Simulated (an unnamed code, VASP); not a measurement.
# Two plane-wave programs on TiO2

The input INCAR:

```
SYSTEM = TiO2
ALGO = Normal
EDIFF = 1E-6
ENCUT = 520
GGA = PE
ISIF = 2
ISMEAR = 0
LASPH = .TRUE.
LCHARG = .FALSE.
LREAL = .FALSE.
LWAVE = .FALSE.
NBANDS = 33
NELM = 100
PREC = Accurate
SIGMA = 0.01
```

Contents of KPOINTS:

```
k-points
0
G
  10 10 10
  0 0 0
```

Contents of POSCAR:

```
TiO2
1.0
   -1.8996082674      1.8996082674      4.8485069703
    1.8996082674     -1.8996082674      4.8485069703
    1.8996082674      1.8996082674     -4.8485069703
Ti O
2 4
Direct
    0.0000000000      0.0000000000      0.0000000000
    0.7500000000      0.2500000000      0.5000000000
    0.2064947456      0.2064947456      0.0000000000
    0.9564947456      0.4564947456      0.5000000000
    0.5435052544      0.0435052544      0.5000000000
    0.7935052544      0.7935052544      0.0000000000
```

Input for the unnamed code:

```yaml
crystal:
  lattice:
    - [-1.8996082684, 1.8996082684, 4.8485069563]
    - [1.8996082684, -1.8996082684, 4.8485069563]
    - [1.8996082684, 1.8996082684, -4.8485069563]
  atoms:
    - { symbol: Ti, position: [0.0, 0.0, 0.0] }
    - { symbol: Ti, position: [0.75, 0.25, 0.5] }
    - { symbol: O, position: [0.2064947465, 0.2064947465, 0.0] }
    - { symbol: O, position: [0.9564947465, 0.4564947465, 0.5] }
    - { symbol: O, position: [0.5435052535, 0.0435052535, 0.5] }
    - { symbol: O, position: [0.7935052535, 0.7935052535, 0.0] }
basis:
  ecutwfc: 420
  xc_grid: 2
kpoints:
  mp_grid: { grid: [10, 10, 10] }
  band_path: { path: [VBM, CBM], npoints: 2 }
hamiltonian:
  xc: pbe
scf:
  occupations: { method: gaussian, width: 0.01 }
output:
  forces: true
  stress: true
  eigenvalues: true
```

Alike in both runs: task single point; functional PBE; k mesh 10 × 10 × 10; occupations gaussian, width 0.01 eV; no spin polarisation.

|  | VASP | unnamed code |
| --- | --- | --- |
| version | VASP 6.6.1 | unnamed code |
| potentials or method | VASP PAW PBE potentials, release 64 (Ti_sv, O) | scalar-relativistic, plane waves, PAW |
| plane-wave cutoff (eV) | 520 | 420 |
| valence electrons in the cell | 48 | 48 |

```tsv
	VASP	unnamed code	unnamed code less VASP
gap on the k mesh at the Fermi level (eV)	2.11	2.13	+0.023
least direct gap on the mesh (eV)	2.41	2.43	+0.022
pressure (GPa)	0.7	0.0	-0.66
traceless stress, the component that is largest in VASP (GPa)	0.06	0.03	-0.032
rms of the force components (eV/Å)	0.009	0.000	-0.0087
```

Atom by atom the forces differ by 0.009 eV/Å (rms over components). The functional is the same, so the differences come from potentials, cutoffs and numerics.

Time and hardware:

- unnamed code: 11 s of wall time on 2 threads of an Intel Xeon Platinum 8488C (Sapphire Rapids), started by `dft run input.yaml --threads 2 --pin off --max-ram 5120MiB --backend cpu --events-out ev --progress --plain --runs-dir out`.

Each time is that of a single run on a shared host, so it is rough. A run may also have computed things that aren't shown. The unnamed code was a development build.
